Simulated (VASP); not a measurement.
# SbAs in VASP: notebook

The runs below take SbAs through single point, with PBE+D3(BJ).

All numbers are computed with VASP 6.6.1; they aren't measurements. Logs are shortened: lines on timing, memory, paths and dates and some standing lists are left out, and cuts for length are marked.

**1. The cell of the first run**

The cell holds a slab with vacuum, 2 atoms: a = 3.824 Å, b = 3.824 Å, c = 20.539 Å, α = 90.00°, β = 90.00°, γ = 120.00°.

**2. Single point, PBE+D3(BJ)**

File INCAR:

```
PREC = Accurate ; ENCUT = 400
EDIFF = 1E-6 ; ISMEAR = 0
SIGMA = 0.05 ; LREAL = F
LASPH = T ; NELM = 120
ALGO = Normal ; ISIF = 2
LWAVE = F ; LCHARG = T
LDIPOL = T ; IDIPOL = 3
DIPOL = 0.5 0.5 0.256 ; GGA = PE
IVDW = 12 ; LELF = T
LVHAR = T ; LVACPOTAV = T
NBANDS = 22 ; GGA_COMPAT = F
NELMDL = -8
```

File KPOINTS:

```
regular mesh
0
Gamma
  9 9 1
```

File POSCAR:

```
SbAs
1.0
    3.8235738405      0.0000000000      0.0000000000
   -1.9117869203      3.3113120791      0.0000000000
    0.0000000000      0.0000000000     20.5389611575
As Sb
1 1
Direct
    0.3333333333      0.6666666667      0.2930761947
    0.6666666667      0.3333333333      0.2190957939
```

Potentials or basis: VASP PAW PBE potentials, release 64 (As_d, Sb_d_GW).

Launch:

```
$ cat potpaw_PBE.64/As_d/POTCAR potpaw_PBE.64/Sb_d_GW/POTCAR > POTCAR
$ mpirun -np 1 vasp_std > vasp.out
```

OUTCAR:

```text
PREC = Accurate
   ENCUT = 400
   EDIFF = 1E-6
   ISMEAR = 0
   LREAL = F
   LASPH = T
   NELM = 120
   ISIF = 2
   GGA = PE
   IVDW = 12
   NELMDL = -8
 IVDW          = 12

 ion  position               nearest neighbor table
   1  0.333  0.667  0.293-   2 2.68   2 2.68   2 2.68
   2  0.667  0.333  0.219-   1 2.68   1 2.68   1 2.68

  LATTYP: Found a hexagonal cell.
 ALAT       =     3.8235738405
 C/A-ratio  =     5.3716658849

  Lattice vectors:

 A1 = (   3.8235738405,   0.0000000000,   0.0000000000)
 A2 = (  -1.9117869203,   3.3113120791,   0.0000000000)
 A3 = (   0.0000000000,   0.0000000000,  20.5389611575)

Analysis of symmetry for initial positions (statically):
=====================================================================
 Subroutine PRICEL returns:
 Original cell was already a primitive cell.

 Routine SETGRP: Setting up the symmetry group for a
 hexagonal supercell.

 Subroutine GETGRP returns: Found  6 space group operations
 (whereof  6 operations were pure point group operations)
 out of a pool of 24 trial point group operations.

The static configuration has the point symmetry C_3v.

Analysis of symmetry for dynamics (positions and initial velocities):
=====================================================================
 Subroutine PRICEL returns:
 Original cell was already a primitive cell.

 Routine SETGRP: Setting up the symmetry group for a
 hexagonal supercell.

 Subroutine GETGRP returns: Found  6 space group operations
 (whereof  6 operations were pure point group operations)
 out of a pool of 24 trial point group operations.

The dynamic configuration has the point symmetry C_3v.

 Subroutine INISYM returns: Found  6 space group operations
 (whereof  6 operations are pure point group operations),
 and found     1 'primitive' translations

----------------------------------------------------------------------------------------

                                     Primitive cell

  volume of cell :     260.0447

  direct lattice vectors                    reciprocal lattice vectors
     3.823573840  0.000000000  0.000000000     0.261535423  0.150997547  0.000000000
    -1.911786920  3.311312079  0.000000000     0.000000000  0.301995093  0.000000000
     0.000000000  0.000000000 20.538961158     0.000000000  0.000000000  0.048687954

  length of vectors
     3.823573840  3.823573841 20.538961158     0.301995093  0.301995093  0.048687954

  position of ions in fractional coordinates (direct lattice)
     0.333333333  0.666666667  0.293076195
     0.666666667  0.333333333  0.219095794

  ion indices of the primitive-cell ions
   primitive index   ion index
                 1           1
                 2           2

----------------------------------------------------------------------------------------

 KPOINTS: regular mesh

Automatic generation of k-mesh.
 Grid dimensions read from file:
 generate k-points for:    9    9    1

 Generating k-lattice:

  Cartesian coordinates                     Fractional coordinates (reciprocal lattice)
     0.029059491  0.016777505  0.000000000     0.111111111 -0.000000000  0.000000000
     0.000000000  0.033555010  0.000000000     0.000000000  0.111111111  0.000000000
     0.000000000  0.000000000  0.048687954     0.000000000  0.000000000  1.000000000

  Length of vectors
     0.033555010  0.033555010  0.048687954

  Shift w.r.t. Gamma in fractional coordinates (k-lattice)
     0.000000000  0.000000000  0.000000000

 Subroutine IBZKPT returns following result:
 ===========================================

 Found     12 irreducible k-points:

 Following reciprocal coordinates:
            Coordinates               Weight
  0.000000  0.000000  0.000000      1.000000
  0.111111 -0.000000  0.000000      6.000000
  0.222222  0.000000  0.000000      6.000000
  0.333333 -0.000000  0.000000      6.000000
  0.444444  0.000000  0.000000      6.000000
  0.111111  0.111111  0.000000      6.000000
  0.222222  0.111111  0.000000     12.000000
  0.333333  0.111111  0.000000     12.000000
  0.444444  0.111111  0.000000      6.000000
  0.222222  0.222222  0.000000      6.000000
  0.333333  0.222222  0.000000     12.000000
  0.333333  0.333333  0.000000      2.000000
   k-points           NKPTS =     12   k-points in BZ     NKDIM =     12   number of bands    NBANDS=     22
   number of dos      NEDOS =    301   number of ions     NIONS =      2
   total plane-waves  NPLWV = 109760
   dimension x,y,z NGX =    28 NGY =   28 NGZ =  140
   dimension x,y,z NGXF=    56 NGYF=   56 NGZF=  280
   ions per type =               1   1
   NGX,Y,Z   is equivalent  to a cutoff of  12.17, 12.17, 11.33 a.u.
   NGXF,Y,Z  is equivalent  to a cutoff of  24.35, 24.35, 22.66 a.u.
 SYSTEM =  unknown system
   PREC   = accura    normal or accurate (medium, high low for compatibility)
   ISTART =      0    job   : 0-new  1-cont  2-samecut
   ICHARG =      2    charge: 1-file 2-atom 10-const
   ISPIN  =      1    spin polarized calculation?
   LNONCOLLINEAR =      F non collinear calculations
   LSORBIT =      F    spin-orbit coupling
   LASPH  =      T    aspherical Exc in radial PAW
   ENCUT  =  400.0 eV  29.40 Ry    5.42 a.u.   6.24  6.24 33.49*2*pi/ulx,y,z
   NELM   =    120;   NELMIN=  2; NELMDL= -8     # of ELM steps
   EDIFF  = 0.1E-05   stopping-criterion for ELM
   LREAL  =      F    real-space projection
   EDIFFG = 0.1E-04   stopping-criterion for IOM
   NSW    =      0    number of steps for IOM
   IBRION =     -1    ionic relax: 0-MD 1-quasi-New 2-CG
   NFREE  =      0    steps in history (QN), initial steepest desc. (CG)
   ISIF   =      2    stress and relaxation
   ISYM   =      2    0-nonsym 1-usesym 2-fastsym
   POTIM  = 0.5000    time-step for ionic-motion
   TEBEG  =    0.0;   TEEND  =   0.0 temperature during run
   PSTRESS=    0.0 pullay stress
   NELECT =      30.0000    total number of electrons
   NUPDOWN=      -1.0000    fix difference up-down
   EMIN   =  10.00;   EMAX   =-10.00  energy-range for DOS
   EFERMI =   0.00;   METHOD = LEGACY
   ISMEAR =     0;   SIGMA  =   0.05  broadening in eV -4-tet -1-fermi 0-gaus
   EFERMI_NEDOS =   21; number of points for ismear=-14 and -15
   IALGO  =     38    algorithm
   IMIX   =      4    mixing-type and parameters
     AMIX     =   0.40;   BMIX     =  1.00
     AMIX_MAG =   1.60;   BMIX_MAG =  1.00
  volume/ion in A,a.u.               =     130.02       877.43
  Fermi-wavevector in a.u.,A,eV,Ry     =   0.796953  1.506022  8.641518  0.635134
  Thomas-Fermi vector in A             =   1.903576
   LORBIT       =      0    0 simple, 1 ext, 2 COOP (PROOUT), +10 PAW based schemes
   GGA     = PE    functional components
   LHFCALC =     F    Hartree Fock is set to
   AEXX    =    0.0000 exact exchange contribution
   IVDW    =    12    specifies the selected vdW correction
   LEPSILON=     F    determine dielectric tensor
   LRPA    =     F    only Hartree local field effects (RPA)
 non-spin polarized calculation
 Gauss-broadening in eV      SIGMA  =   0.05
  energy-cutoff  :      400.00
  volume of cell :      260.04
 maximum number of plane-waves:      4734
 NGX is ok and might be reduce to    28
   NGX = 13   NGY = 13   NGZ = 67

 dipolmoment           0.000000      0.000000     -0.000002 electrons x Angstroem

 number of electron      30.0000003 magnetization

 dipolmoment           0.000000      0.000000      0.024480 electrons x Angstroem

 Free energy of the ion-electron system (eV)
  ---------------------------------------------------
  ext. energy  EPLUGINS =         0.00000000
  ---------------------------------------------------
  free energy    TOTEN  =        -8.74191893 eV

  energy without entropy =       -8.74191893  energy(sigma->0) =       -8.74191893

 E-fermi :  -3.0581     XC(G=0):  -2.7230

 val. band max:       -3.2689072388   @ k =   0.0000   0.0000   0.0000
 cond. band min:      -1.8625386260   @ k =   0.3333  -0.0000   0.0000
 fundamental gap:      1.4063686129
 Fermi energy:        -3.0580563501

 k-point     1 :       0.0000    0.0000    0.0000
  band No.  band energies     occupation
      1     -38.2952      2.00000
      2     -38.2952      2.00000
      3     -38.2716      2.00000
      4     -38.2716      2.00000
      5     -38.2604      2.00000
      6     -31.8033      2.00000
[... 14 lines left out ...]
     21       2.1348      0.00000
     22       2.7923      0.00000

 k-point     2 :       0.1111   -0.0000    0.0000
  band No.  band energies     occupation
      1     -38.2951      2.00000
      2     -38.2949      2.00000
      3     -38.2716      2.00000
      4     -38.2716      2.00000
      5     -38.2602      2.00000
      6     -31.8037      2.00000
[... 14 lines left out ...]
     21       2.2959      0.00000
     22       2.9668      0.00000

 k-point     3 :       0.2222    0.0000    0.0000
  band No.  band energies     occupation
      1     -38.2950      2.00000
      2     -38.2941      2.00000
      3     -38.2718      2.00000
      4     -38.2716      2.00000
      5     -38.2598      2.00000
      6     -31.8047      2.00000
[... 14 lines left out ...]
     21       2.7637      0.00000
     22       3.3840      0.00000

 k-point     4 :       0.3333   -0.0000    0.0000
  band No.  band energies     occupation
      1     -38.2949      2.00000
      2     -38.2934      2.00000
      3     -38.2720      2.00000
      4     -38.2716      2.00000
      5     -38.2594      2.00000
      6     -31.8060      2.00000
[... 14 lines left out ...]
     21       3.3128      0.00000
     22       3.9997      0.00000

 k-point     5 :       0.4444    0.0000    0.0000
  band No.  band energies     occupation
      1     -38.2949      2.00000
      2     -38.2929      2.00000
      3     -38.2721      2.00000
      4     -38.2716      2.00000
      5     -38.2591      2.00000
      6     -31.8069      2.00000
[... 117 lines left out ...]
 k-point    10 :       0.2222    0.2222    0.0000
  band No.  band energies     occupation
      1     -38.2945      2.00000
      2     -38.2934      2.00000
      3     -38.2720      2.00000
      4     -38.2717      2.00000
      5     -38.2592      2.00000
      6     -31.8027      2.00000
[... 14 lines left out ...]
     21       3.7105      0.00000
     22       4.2259      0.00000

 k-point    11 :       0.3333    0.2222    0.0000
  band No.  band energies     occupation
      1     -38.2942      2.00000
      2     -38.2932      2.00000
      3     -38.2721      2.00000
      4     -38.2717      2.00000
      5     -38.2590      2.00000
      6     -31.8010      2.00000
[... 14 lines left out ...]
     21       4.4791      0.00000
     22       4.8916      0.00000

 k-point    12 :       0.3333    0.3333    0.0000
  band No.  band energies     occupation
      1     -38.2937      2.00000
      2     -38.2936      2.00000
      3     -38.2721      2.00000
      4     -38.2717      2.00000
      5     -38.2589      2.00000
      6     -31.7976      2.00000
[... 14 lines left out ...]
     21       4.9398      0.00000
     22       5.2657      0.00000

------------------------ aborting loop because EDIFF is reached ----------------------------------------

 Edisp (eV)   -0.44967

 E8    (eV) :    -0.2147

  FORCE on cell =-STRESS in cart. coord.  units (eV):
  Direction    XX          YY          ZZ          XY          YZ          ZX
  --------------------------------------------------------------------------------------
  -------------------------------------------------------------------------------------
  Total      -0.08929    -0.08929    -0.07877     0.00000     0.00000     0.00000
  in kB      -0.55014    -0.55014    -0.48532     0.00000     0.00000     0.00000
  external pressure =       -0.53 kB  Pullay stress =        0.00 kB

 VOLUME and BASIS-vectors are now :
 -----------------------------------------------------------------------------
  energy-cutoff  :      400.00
  volume of cell :      260.04
      direct lattice vectors                 reciprocal lattice vectors
     3.823573840  0.000000000  0.000000000     0.261535423  0.150997547  0.000000000
    -1.911786920  3.311312079  0.000000000     0.000000000  0.301995093  0.000000000
     0.000000000  0.000000000 20.538961158     0.000000000  0.000000000  0.048687954

 POSITION                                       TOTAL-FORCE (eV/Angst)
 -----------------------------------------------------------------------------------
     -0.00000      2.20754      6.01948        -0.000000      0.000000      0.010233
      1.91179      1.10377      4.50000         0.000000     -0.000000     -0.010233
 -----------------------------------------------------------------------------------
    total drift:                                0.000000      0.000000      0.003665

  FREE ENERGIE OF THE ION-ELECTRON SYSTEM (eV)
  ---------------------------------------------------
  free  energy   TOTEN  =        -9.1915875017 eV

  energy  without entropy=       -9.1915875017  energy(sigma->0) =       -9.19158750

 vacuum level on the upper side and lower side of the slab         1.951         1.601
```

Run time: 2.4 min. Hardware: 1 thread of AMD EPYC 7R43 (Zen 3), shared host; peak memory 0.31 GiB.

What came out:

| Quantity | Value |
| --- | --- |
| Free energy | -9.1916 eV |
| Largest force | 0.010 eV/Å |
| Band gap on the k mesh | 1.41 eV (least direct gap 1.82 eV) |
| Dispersion energy per atom | -0.225 eV |

Forces on the atoms (eV/Å):
```
As   0.000  0.000  0.010
Sb   0.000  0.000 -0.010
```

Caveat: spin-orbit coupling is left out, which moves the levels of the heavy elements.

**3. Single point, PBE+D3(BJ)**

File INCAR:

```
SYSTEM = SbAs
ALGO = Normal
DIPOL = 0.5 0.5 0.256
EDIFF = 1E-6
ENCUT = 400
GGA = PE
GGA_COMPAT = .FALSE.
IDIPOL = 3
ISIF = 2
ISMEAR = 0
IVDW = 12
LASPH = .TRUE.
LCHARG = .TRUE.
LDIPOL = .TRUE.
LELF = .TRUE.
LREAL = .FALSE.
LVACPOTAV = .TRUE.
LVHAR = .TRUE.
LWAVE = .FALSE.
NBANDS = 22
NELM = 120
NELMDL = -8
PREC = Accurate
SIGMA = 0.05
```

File KPOINTS:

```
k-points
0
G
  9 9 1
  0 0 0
```

POSCAR is that of step 2.

Potentials or basis: VASP PAW PBE potentials, release 64 (As_d, Sb_d_GW).

Launch:

```
$ cat potpaw_PBE.64/As_d/POTCAR potpaw_PBE.64/Sb_d_GW/POTCAR > POTCAR
$ mpirun -np 1 vasp_std > vasp.out
```

Run time: 2 min. Hardware: 1 thread of Intel Xeon Platinum 8488C (Sapphire Rapids), shared host; peak memory 0.35 GiB.

The run converged. Its results:

```
Free energy                : -9.1916 eV
Largest force              : 0.010 eV/Å
Band gap on the k mesh     : 1.41 eV (least direct gap 1.82 eV)
Dispersion energy per atom : -0.225 eV
```

Forces in eV/Å, atoms in the order of the input:
```
As   0.000  0.000  0.010
Sb   0.000  0.000 -0.010
```

Levels at points of the mesh, in eV from the valence-band top:
| k point | band 12 | band 13 | band 14 | band 15 | band 16 | band 17 | band 18 | band 19 |
| --- | --- | --- | --- | --- | --- | --- | --- | --- |
| (0.00, 0.00, 0.00) | -6.83 | -0.70 | 0.00 | 0.00 | 1.82 | 3.33 | 3.33 | 4.44 |

Caveat: spin-orbit coupling is left out, which moves the levels of the heavy elements.
